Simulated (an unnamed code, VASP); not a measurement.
**WS2 in VASP and in the unnamed code**

The input POSCAR:

```
WS2
1.0
    3.0748479046      0.0000000000      0.0000000000
   -1.5374239523      2.6628963982      0.0000000000
    0.0000000000      0.0000000000     12.1163384359
W S
2 4
Direct
    0.3333333333      0.6666666667      0.2500000000
    0.6666666667      0.3333333333      0.7500000000
    0.6666666667      0.3333333333      0.3812550822
    0.6666666667      0.3333333333      0.1187449178
    0.3333333333      0.6666666667      0.8812550822
    0.3333333333      0.6666666667      0.6187449178
```

The input INCAR.step1:

```
PREC = Accurate
ENCUT = 520
ISMEAR = 0
SIGMA = 0.01
LREAL = False
LASPH = True
NELM = 60
NBANDS = 35
GGA = PE
ALGO = Normal
EDIFF = 1E-4
LWAVE = True
LCHARG = False
```

Contents of INCAR.step2:

```
PREC = Accurate
ENCUT = 520
EDIFF = 1E-6
ISMEAR = 0
SIGMA = 0.01
LREAL = False
LASPH = True
NELM = 60
ALGO = Normal
ISIF = 2
LWAVE = False
LCHARG = False
METAGGA = R2SCAN
LMIXTAU = True
NBANDS = 35
ISTART = 1
```

File KPOINTS:

```
Automatic mesh
0
Gamma
  12 12 2
```

Input for the unnamed code:

```yaml
crystal:
  lattice:
    - [3.0748479046, 0.0, 0.0]
    - [-1.5374239523, 2.6628963982, 0.0]
    - [0.0, 0.0, 12.1163384359]
  atoms:
    - { symbol: W, position: [0.3333333333, 0.6666666667, 0.25] }
    - { symbol: W, position: [0.6666666667, 0.3333333333, 0.75] }
    - { symbol: S, position: [0.6666666667, 0.3333333333, 0.3812550822] }
    - { symbol: S, position: [0.6666666667, 0.3333333333, 0.1187449178] }
    - { symbol: S, position: [0.3333333333, 0.6666666667, 0.8812550822] }
    - { symbol: S, position: [0.3333333333, 0.6666666667, 0.6187449178] }
kpoints:
  mp_grid: { grid: [12, 12, 2] }
  band_path:
    path:
      - [0.0, 0.0, 0.0]
      - [0.5, 0.0, 0.0]
      - [0.3333333333, 0.3333333333, 0.0]
      - [0.0, 0.0, 0.5]
      - [0.5, 0.0, 0.5]
      - [0.3333333333, 0.3333333333, 0.5]
      - [0.177083, 0.177083, 0.0]
    npoints: 1
hamiltonian:
  xc: r2scan
scf:
  occupations: { method: fixed }
  n_extra_bands: 5
output:
  forces: true
  stress: true
  eigenvalues: true
```

Change from the starting cell: hydrostatic strain -3.0%.

Alike in both runs: task single point; functional r2SCAN; k mesh 12 × 12 × 2; no spin polarisation.

|  | VASP | unnamed code |
| --- | --- | --- |
| version | VASP 6.6.1 | unnamed code |
| potentials or method | VASP PAW PBE potentials, release 64 (W_sv, S) | plane waves, PAW |
| plane-wave cutoff (eV) | 520 | 500 |
| occupations | gaussian, width 0.01 eV | fixed |
| valence electrons in the cell | 52 | 52 |

|  | VASP | unnamed code | unnamed code less VASP |
| --- | --- | --- | --- |
| gap on the k mesh at the Fermi level (eV) | 1.02 | 1.00 | -0.016 |
| pressure (GPa) | 10.5 | 10.2 | -0.26 |
| traceless stress, the component that is largest in VASP (GPa) | -5.72 | -5.66 | +0.059 |
| rms of the force components (eV/Å) | 0.014 | 0.026 | +0.0123 |

VASP's potentials were made for PBE, not for r2SCAN. Atom by atom the forces differ by 0.012 eV/Å (rms over components).

Neither program's run includes spin-orbit coupling.

How long it took:

- unnamed code: 5.7 s of wall time on 2 threads of an AMD EPYC 7R13 (Zen 3), started by `dft run input.yaml --threads 2 --pin off --max-ram 29491MiB --backend cpu --events-out ev --progress --plain --runs-dir out`.

Each time is that of a single run on a host shared with other jobs, which can slow it. A run may also have computed things that aren't shown. The unnamed code was a development build.
